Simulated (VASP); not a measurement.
# BeGa2 (P6/mmm) in VASP: further runs

The runs below take BeGa2 through single point, with PBE.

Program: VASP 6.6.1. These are calculated values, not measurements. Logs are shortened: lines on timing, memory, paths and dates and some standing lists are left out, and cuts for length are marked.

## 1. The cell of the first run

Symmetry: P6/mmm, No. 191, hexagonal system. The conventional cell has a = 4.531 Å, b = 4.531 Å, c = 2.594 Å, α = 90.00°, β = 90.00°, γ = 120.00°. Be (site symmetry 6/mmm) has 2 Be at 2.59 Å and 12 Ga at 2.92 Å within 3.4 Å. Ga (site symmetry -6m2) has 5 Ga at 2.59 to 2.62 Å and 6 Be at 2.92 Å within 3.4 Å.

## 2. Single point, PBE

File INCAR:

```
SYSTEM = BeGa2
PREC = Accurate
ENCUT = 600
EDIFF = 1E-6
ISMEAR = -1
SIGMA = 0.1
LREAL = .False.
LASPH = .True.
NELM = 120
ALGO = Normal
ISIF = 2
LWAVE = .False.
LCHARG = .False.
GGA = PE
NBANDS = 21
GGA_COMPAT = .False.
```

File KPOINTS:

```
regular mesh
0
Gamma
  6 6 9
  0 0 0
```

File POSCAR:

```
BeGa2
1.0
    4.5306050791      0.0000000000      0.0000000000
   -2.2653025396      3.9236190931      0.0000000000
    0.0000000000      0.0000000000      2.5944013476
Be Ga
1 2
Direct
    0.0000000000      0.0000000000      0.0000000000
    0.3333333333      0.6666666667      0.5000000000
    0.6666666667      0.3333333333      0.5000000000
```

Potentials or basis: VASP PAW PBE potentials, release 64 (Be, Ga_d).

On the command line:

```
cat potpaw_PBE.64/Be/POTCAR potpaw_PBE.64/Ga_d/POTCAR > POTCAR
mpirun -np 1 vasp_std > vasp.out
```

OUTCAR:

```text
SYSTEM = BeGa2
   PREC = Accurate
   ENCUT = 600
   EDIFF = 1E-6
   ISMEAR = -1
   LREAL = .False.
   LASPH = .True.
   NELM = 120
   ISIF = 2
   GGA = PE

 ion  position               nearest neighbor table
   1  0.000  0.000  0.000-
   2  0.333  0.667  0.500-   3 2.62   3 2.62   3 2.62
   3  0.667  0.333  0.500-   2 2.62   2 2.62   2 2.62

  LATTYP: Found a hexagonal cell.
 ALAT       =     4.5306050791
 C/A-ratio  =     0.5726390410

  Lattice vectors:

 A1 = (   4.5306050791,   0.0000000000,   0.0000000000)
 A2 = (  -2.2653025396,   3.9236190931,   0.0000000000)
 A3 = (   0.0000000000,   0.0000000000,   2.5944013476)

Analysis of symmetry for initial positions (statically):
=====================================================================
 Subroutine PRICEL returns:
 Original cell was already a primitive cell.

 Routine SETGRP: Setting up the symmetry group for a
 hexagonal supercell.

 Subroutine GETGRP returns: Found 24 space group operations
 (whereof 24 operations were pure point group operations)
 out of a pool of 24 trial point group operations.

The static configuration has the point symmetry D_6h.

Analysis of symmetry for dynamics (positions and initial velocities):
=====================================================================
 Subroutine PRICEL returns:
 Original cell was already a primitive cell.

 Routine SETGRP: Setting up the symmetry group for a
 hexagonal supercell.

 Subroutine GETGRP returns: Found 24 space group operations
 (whereof 24 operations were pure point group operations)
 out of a pool of 24 trial point group operations.

The dynamic configuration has the point symmetry D_6h.

 Subroutine INISYM returns: Found 24 space group operations
 (whereof 24 operations are pure point group operations),
 and found     1 'primitive' translations

----------------------------------------------------------------------------------------

                                     Primitive cell

  volume of cell :      46.1190

  direct lattice vectors                    reciprocal lattice vectors
     4.530605079  0.000000000  0.000000000     0.220721070  0.127433369  0.000000000
    -2.265302540  3.923619093  0.000000000     0.000000000  0.254866738  0.000000000
     0.000000000  0.000000000  2.594401348     0.000000000  0.000000000  0.385445375

  length of vectors
     4.530605079  4.530605079  2.594401348     0.254866738  0.254866738  0.385445375

  position of ions in fractional coordinates (direct lattice)
     0.000000000  0.000000000  0.000000000
     0.333333333  0.666666667  0.500000000
     0.666666667  0.333333333  0.500000000

  ion indices of the primitive-cell ions
   primitive index   ion index
                 1           1
                 2           2
                 3           3

----------------------------------------------------------------------------------------

 KPOINTS: regular mesh

Automatic generation of k-mesh.
 Grid dimensions read from file:
 generate k-points for:    6    6    9

 Generating k-lattice:

  Cartesian coordinates                     Fractional coordinates (reciprocal lattice)
     0.036786845  0.021238895  0.000000000     0.166666667 -0.000000000  0.000000000
     0.000000000  0.042477790  0.000000000     0.000000000  0.166666667  0.000000000
     0.000000000  0.000000000  0.042827264     0.000000000  0.000000000  0.111111111

  Length of vectors
     0.042477790  0.042477790  0.042827264

  Shift w.r.t. Gamma in fractional coordinates (k-lattice)
     0.000000000  0.000000000  0.000000000

 Subroutine IBZKPT returns following result:
 ===========================================

 Found     35 irreducible k-points:

 Following reciprocal coordinates:
            Coordinates               Weight
  0.000000  0.000000  0.000000      1.000000
  0.166667 -0.000000  0.000000      6.000000
  0.333333 -0.000000  0.000000      6.000000
  0.500000  0.000000  0.000000      3.000000
  0.166667  0.166667  0.000000      6.000000
  0.333333  0.166667  0.000000     12.000000
[... 16 lines left out ...]
  0.166667 -0.000000  0.333333     12.000000
  0.333333 -0.000000  0.333333     12.000000
 [... further k-points ...]
   k-points           NKPTS =     35   k-points in BZ     NKDIM =     35   number of bands    NBANDS=     21
   number of dos      NEDOS =    301   number of ions     NIONS =      3
   total plane-waves  NPLWV =  31104
   dimension x,y,z NGX =    36 NGY =   36 NGZ =   24
   dimension x,y,z NGXF=    72 NGYF=   72 NGZF=   48
   ions per type =               1   2
   NGX,Y,Z   is equivalent  to a cutoff of  13.21, 13.21, 15.38 a.u.
   NGXF,Y,Z  is equivalent  to a cutoff of  26.42, 26.42, 30.76 a.u.
 SYSTEM =  BeGa2
   PREC   = accura    normal or accurate (medium, high low for compatibility)
   ISTART =      0    job   : 0-new  1-cont  2-samecut
   ICHARG =      2    charge: 1-file 2-atom 10-const
   ISPIN  =      1    spin polarized calculation?
   LNONCOLLINEAR =      F non collinear calculations
   LSORBIT =      F    spin-orbit coupling
   LASPH  =      T    aspherical Exc in radial PAW
   ENCUT  =  600.0 eV  44.10 Ry    6.64 a.u.   9.05  9.05  5.18*2*pi/ulx,y,z
   NELM   =    120;   NELMIN=  2; NELMDL= -5     # of ELM steps
   EDIFF  = 0.1E-05   stopping-criterion for ELM
   LREAL  =      F    real-space projection
   EDIFFG = 0.1E-04   stopping-criterion for IOM
   NSW    =      0    number of steps for IOM
   IBRION =     -1    ionic relax: 0-MD 1-quasi-New 2-CG
   NFREE  =      0    steps in history (QN), initial steepest desc. (CG)
   ISIF   =      2    stress and relaxation
   ISYM   =      2    0-nonsym 1-usesym 2-fastsym
   POTIM  = 0.5000    time-step for ionic-motion
   TEBEG  =    0.0;   TEEND  =   0.0 temperature during run
   PSTRESS=    0.0 pullay stress
   NELECT =      28.0000    total number of electrons
   NUPDOWN=      -1.0000    fix difference up-down
   EMIN   =  10.00;   EMAX   =-10.00  energy-range for DOS
   EFERMI =   0.00;   METHOD = LEGACY
   ISMEAR =    -1;   SIGMA  =   0.10  broadening in eV -4-tet -1-fermi 0-gaus
   EFERMI_NEDOS =   21; number of points for ismear=-14 and -15
   IALGO  =     38    algorithm
   IMIX   =      4    mixing-type and parameters
     AMIX     =   0.40;   BMIX     =  1.00
     AMIX_MAG =   1.60;   BMIX_MAG =  1.00
  volume/ion in A,a.u.               =      15.37       103.74
  Fermi-wavevector in a.u.,A,eV,Ry     =   1.386226  2.619588 26.145270  1.921623
  Thomas-Fermi vector in A             =   2.510562
   LORBIT       =      0    0 simple, 1 ext, 2 COOP (PROOUT), +10 PAW based schemes
   GGA     = PE    functional components
   LHFCALC =     F    Hartree Fock is set to
   AEXX    =    0.0000 exact exchange contribution
   IVDW    =     0    specifies the selected vdW correction
   LEPSILON=     F    determine dielectric tensor
   LRPA    =     F    only Hartree local field effects (RPA)
 non-spin polarized calculation
  energy-cutoff  :      600.00
  volume of cell :       46.12
 maximum number of plane-waves:      1557
   NGX = 19   NGY = 19   NGZ = 11

 number of electron      27.9999990 magnetization

 Free energy of the ion-electron system (eV)
  ---------------------------------------------------
  ext. energy  EPLUGINS =         0.00000000
  ---------------------------------------------------
  free energy    TOTEN  =        -8.29600479 eV

  energy without entropy =       -8.26055843  energy(sigma->0) =       -8.27828161

 E-fermi :   5.9267     XC(G=0): -10.9433

 val. band max:        5.9013068940   @ k =   0.0000   0.0000   0.1111
 cond. band min:       6.0514171680   @ k =   0.1667   0.1667   0.2222
 fundamental gap:      0.1501102740
 Fermi energy:         5.9266595936

 k-point     1 :       0.0000    0.0000    0.0000
  band No.  band energies     occupation
      1      -9.4173      2.00000
      2      -9.2455      2.00000
      3      -9.1037      2.00000
      4      -9.1037      2.00000
      5      -8.9903      2.00000
      6      -8.9903      2.00000
[... 13 lines left out ...]
     20      18.6728      0.00000
     21      19.0950      0.00000

 k-point     2 :       0.1667   -0.0000    0.0000
  band No.  band energies     occupation
      1      -9.4093      2.00000
      2      -9.2633      2.00000
      3      -9.1499      2.00000
      4      -9.1309      2.00000
      5      -8.9549      2.00000
      6      -8.9334      2.00000
[... 13 lines left out ...]
     20      17.6567      0.00000
     21      19.2185      0.00000

 k-point     3 :       0.3333   -0.0000    0.0000
  band No.  band energies     occupation
      1      -9.3885      2.00000
      2      -9.3049      2.00000
      3      -9.2015      2.00000
      4      -9.1613      2.00000
      5      -8.9173      2.00000
      6      -8.9081      2.00000
[... 13 lines left out ...]
     20      15.2182      0.00000
     21      18.3938      0.00000

 k-point     4 :       0.5000    0.0000    0.0000
  band No.  band energies     occupation
      1      -9.3683      2.00000
      2      -9.3351      2.00000
      3      -9.2204      2.00000
      4      -9.1720      2.00000
      5      -8.9200      2.00000
      6      -8.8898      2.00000
[... 13 lines left out ...]
     20      15.7317      0.00000
     21      17.7750      0.00000

 k-point     5 :       0.1667    0.1667    0.0000
  band No.  band energies     occupation
      1      -9.3949      2.00000
      2      -9.2904      2.00000
      3      -9.2164      2.00000
      4      -9.1204      2.00000
      5      -8.9506      2.00000
      6      -8.9171      2.00000
[... 13 lines left out ...]
     20      16.8745      0.00000
     21      18.7079      0.00000

 k-point     6 :       0.3333    0.1667    0.0000
  band No.  band energies     occupation
      1      -9.3709      2.00000
      2      -9.3262      2.00000
      3      -9.2621      2.00000
      4      -9.1096      2.00000
      5      -8.9511      2.00000
      6      -8.9228      2.00000
[... 13 lines left out ...]
     20      15.6687      0.00000
     21      18.1191      0.00000

 k-point     7 :       0.3333    0.3333    0.0000
  band No.  band energies     occupation
      1      -9.3470      2.00000
      2      -9.3470      2.00000
      3      -9.2949      2.00000
      4      -9.0294      2.00000
      5      -9.0294      2.00000
      6      -8.9263      2.00000
[... 13 lines left out ...]
     20      15.9219      0.00000
     21      18.6220      0.00000
[... 291 lines left out ...]
      1      -9.2468      2.00000
      2      -9.1762      2.00000
      3      -9.1662      2.00000
      4      -9.0699      2.00000
      5      -9.0145      2.00000
      6      -8.9765      2.00000
[... 13 lines left out ...]
     20      14.1159      0.00000
     21      14.8815      0.00000

 k-point    21 :       0.3333    0.3333    0.2222
  band No.  band energies     occupation
      1      -9.2674      2.00000
      2      -9.1668      2.00000
      3      -9.1668      2.00000
      4      -9.0772      2.00000
      5      -8.9784      2.00000
      6      -8.9784      2.00000
[... 13 lines left out ...]
     20      15.5964      0.00000
     21      15.5964      0.00000

 k-point    22 :       0.0000    0.0000    0.3333
  band No.  band energies     occupation
      1      -9.1539      2.00000
      2      -9.1539      2.00000
      3      -9.0635      2.00000
      4      -9.0635      2.00000
      5      -9.0607      2.00000
      6      -8.9783      2.00000
[... 13 lines left out ...]
     20      13.2120      0.00000
     21      14.1814      0.00000

 k-point    23 :       0.1667   -0.0000    0.3333
  band No.  band energies     occupation
      1      -9.1620      2.00000
      2      -9.1488      2.00000
      3      -9.1097      2.00000
      4      -9.1056      2.00000
      5      -9.0563      2.00000
      6      -8.9736      2.00000
[... 13 lines left out ...]
     20      12.5467      0.00000
     21      13.5292      0.00000

 k-point    24 :       0.3333   -0.0000    0.3333
  band No.  band energies     occupation
      1      -9.1793      2.00000
      2      -9.1696      2.00000
      3      -9.1510      2.00000
      4      -9.1318      2.00000
      5      -9.0463      2.00000
      6      -8.9950      2.00000
[... 13 lines left out ...]
     20      13.3283      0.00000
     21      13.8805      0.00000

 [... further k-points ...]

------------------------ aborting loop because EDIFF is reached ----------------------------------------

  FORCE on cell =-STRESS in cart. coord.  units (eV):
  Direction    XX          YY          ZZ          XY          YZ          ZX
  --------------------------------------------------------------------------------------
  -------------------------------------------------------------------------------------
  Total        0.4015413      0.4015413      0.0649693     -0.0000000     -0.0000000      0.0000000
  in kB       13.9495613     13.9495613      2.2570368     -0.0000000     -0.0000000      0.0000000
  external PRESSURE =      10.0520531 kB  Pullay stress =       0.0000000 kB

 VOLUME and BASIS-vectors are now :
 -----------------------------------------------------------------------------
  energy-cutoff  :      600.00
  volume of cell :       46.12
      direct lattice vectors                 reciprocal lattice vectors
     4.530605079  0.000000000  0.000000000     0.220721070  0.127433369  0.000000000
    -2.265302540  3.923619093  0.000000000     0.000000000  0.254866738  0.000000000
     0.000000000  0.000000000  2.594401348     0.000000000  0.000000000  0.385445375

 POSITION                                       TOTAL-FORCE (eV/Angst)
 -----------------------------------------------------------------------------------
      0.00000      0.00000      0.00000        -0.000000      0.000000      0.000000
     -0.00000      2.61575      1.29720         0.000000     -0.000000     -0.000000
      2.26530      1.30787      1.29720        -0.000000      0.000000      0.000000
 -----------------------------------------------------------------------------------
    total drift:                                0.000000      0.000000     -0.000000

  FREE ENERGIE OF THE ION-ELECTRON SYSTEM (eV)
  ---------------------------------------------------
  free  energy   TOTEN  =        -8.2960047874 eV

  energy  without entropy=       -8.2605584278  energy(sigma->0) =       -8.27828161
```

It took 19 s on 1 thread of Intel Xeon (Emerald Rapids), shared host; peak memory 0.2 GiB.

Results:

* Free energy: -8.2960 eV
* Pressure: 1.0 GPa
* Band gap on the k mesh: zero (bands 14 and 15 overlap by 4.06 eV)

Levels at points of the mesh, in eV from the Fermi level:
| k point | band 12 | band 13 | band 14 | band 15 | band 16 | band 17 |
| --- | --- | --- | --- | --- | --- | --- |
| (0.00, 0.00, 0.00) | -2.68 | -1.76 | -1.76 | -1.17 | -1.17 | -0.17 |
| (0.50, 0.00, 0.00) | -8.42 | -4.14 | -3.28 | 4.62 | 5.49 | 5.55 |

## 3. Single point, PBE

This run uses another cell than the first one, of 15.57 Å³/atom.

File INCAR:

```
SYSTEM = BeGa2
ALGO = Normal
EDIFF = 1E-6
ENCUT = 600
GGA = PE
GGA_COMPAT = .False.
ISIF = 2
ISMEAR = -1
LASPH = .True.
LCHARG = .False.
LREAL = .False.
LWAVE = .False.
NBANDS = 21
NELM = 120
PREC = Accurate
SIGMA = 0.1
```

File KPOINTS:

```
k-points
0
Gamma
  8 8 6
  0 0 0
```

File POSCAR:

```
BeGa2
1.0
    4.4280909450      0.0000000000      0.0000000000
   -2.2140454725      3.8348392487      0.0000000000
    0.0000000000      0.0000000000      2.7507453856
Be Ga
1 2
Direct
    0.0000000000      0.0000000000      0.0000000000
    0.3333333333      0.6666666667      0.5000000000
    0.6666666667      0.3333333333      0.5000000000
```

Potentials or basis: VASP PAW PBE potentials, release 64 (Be, Ga_d).

On the command line:

```
cat potpaw_PBE.64/Be/POTCAR potpaw_PBE.64/Ga_d/POTCAR > POTCAR
mpirun -np 1 vasp_std > vasp.out
```

Wall time 50 s (1 thread of Intel Xeon 8481C, shared host); peak memory 0.2 GiB.

The run converged. Its results:

- Free energy: -8.2920 eV
- Pressure: 0.1 GPa
- Band gap on the k mesh: zero (bands 14 and 15 overlap by 4.31 eV)

Levels at points of the mesh, in eV from the Fermi level:
```
           k point  band 11  band 12  band 13  band 14  band 15  band 16  band 17  band 18
(0.00, 0.00, 0.00)   -11.31    -1.77    -1.33    -1.33    -0.78    -0.78     0.47     6.36
(0.50, 0.00, 0.00)    -9.30    -8.19    -3.85    -2.74     5.41     6.07     6.47     6.94
(0.00, 0.00, 0.50)    -7.04    -5.33     2.05     2.05     2.43     2.46     3.22     3.22
(0.50, 0.00, 0.50)    -4.82    -4.37    -3.52    -2.05     0.30     0.83     2.06     2.22
```

Caveat: the k points lie up to 0.38 Å⁻¹ apart, too coarse for converged energies and pressures of a metal.

The gap in the log of VASP goes by the Fermi energy; the results here count the filled bands.